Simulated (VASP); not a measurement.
A run of VASP 6.6.1 is set up as follows.

Contents of INCAR:

```
PREC = Accurate
ENCUT = 400
EDIFF = 1E-6
ISMEAR = 0
SIGMA = 0.05
LREAL = F
LASPH = T
NELM = 120
ALGO = Normal
ISIF = 2
LWAVE = F
LCHARG = F
LDIPOL = T
IDIPOL = 3
DIPOL = 0.5 0.5 0.718
GGA = PE
IVDW = 12
NBANDS = 10
GGA_COMPAT = F
NELMDL = -8
```

File KPOINTS:

```
Automatic mesh
0
Gamma
  3 3 1
```

POSCAR

```
H
1.0
    6.2936642820      0.0000000000      0.0000000000
    0.0000000000      6.2936642820      0.0000000000
    0.0000000000      0.0000000000     27.9252964229
H
4
Direct
   -0.1072347193      0.0097235813      0.7394590253
   -0.2120641153      0.0063327291      0.7263775409
    0.4521666739      0.4988764752      0.7010717965
    0.5701197681      0.5010736300      0.7052505682
```

Potentials or basis: VASP PAW PBE potentials, release 64 (H).

Command:

```sh
$ cat potpaw_PBE.64/H/POTCAR > POTCAR
$ mpirun -np 1 vasp_std > vasp.out
```

(1) Predict the dispersion energy per atom.

(2) What does it give for the gap between the frontier levels?

(3) What does it give for the largest force?

Results:

(1) -0.003 eV.

(2) 9.83 eV (least direct gap 9.84 eV).

(3) 0.118 eV/Å.

The PBE+D3(BJ) single point behind this (4 atoms in its input) took 72 s on one MPI rank of Intel Xeon Platinum 8259CL (Skylake/Cascade Lake). The host was shared with other jobs.
